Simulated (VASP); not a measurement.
Here is a VASP 6.6.1 calculation.

The input INCAR:

```
ALGO = Normal ; EDIFF = 1E-6
ENCUT = 500 ; GGA = PE
GGA_COMPAT = False ; ISIF = 2
ISMEAR = 0 ; LASPH = True
LCHARG = False ; LREAL = False
LWAVE = False ; NBANDS = 40
NELM = 120 ; PREC = Accurate
SIGMA = 0.2
```

KPOINTS

```
k-points
0
Gamma
  3 3 3
```

POSCAR

```
Hf4Cl3
1.0
    0.0000000000      4.9393648918      4.9393648918
    4.9393648918      0.0000000000      4.9393648918
    4.9393648918      4.9393648918      0.0000000000
Hf Cl
4 3
Direct
    0.1486610195      0.1486610195      0.1486610195
    0.1486610195      0.1486610195      0.5540169416
    0.1486610195      0.5540169416      0.1486610195
    0.5540169416      0.1486610195      0.1486610195
    0.7500000000      0.7500000000      0.7500000000
    0.0000000000      0.0000000000      0.0000000000
    0.5000000000      0.5000000000      0.5000000000
```

Potentials or basis: VASP PAW PBE potentials, release 64 (Hf_pv, Cl).

The run is started by

```bash
$ cat potpaw_PBE.64/Hf_pv/POTCAR potpaw_PBE.64/Cl/POTCAR > POTCAR
$ mpirun -np 1 vasp_std > vasp.out
```

**Question.** What does it give for the pressure?

**Answer.** 0.0 GPa.

**Question.** Estimate the largest force.

**Answer.** 0.101 eV/Å.

**Question.** Predict the band gap on the k mesh.

**Answer.** Zero (an odd number of electrons rules out a gap without spin polarisation).

Forces on the atoms (eV/Å):
```
Hf   0.059  0.059  0.059
Hf  -0.059 -0.059  0.059
Hf  -0.059  0.059 -0.059
Hf   0.059 -0.059 -0.059
Cl   0.000  0.000  0.000
Cl   0.000  0.000  0.000
Cl   0.000  0.000  0.000
```

Caveat: the k points lie up to 0.37 Å⁻¹ apart, too coarse for converged energies and pressures of a metal; spin-orbit coupling is left out, which moves the levels of the heavy elements; an odd number of electrons without spin polarisation forces a metal; a magnetic or distorted state may lie lower.

Time and hardware: the PBE single point behind this (7 atoms in its input) took 79 s (wall time) on one MPI rank of Intel Xeon 8481C. The host was shared with other jobs.
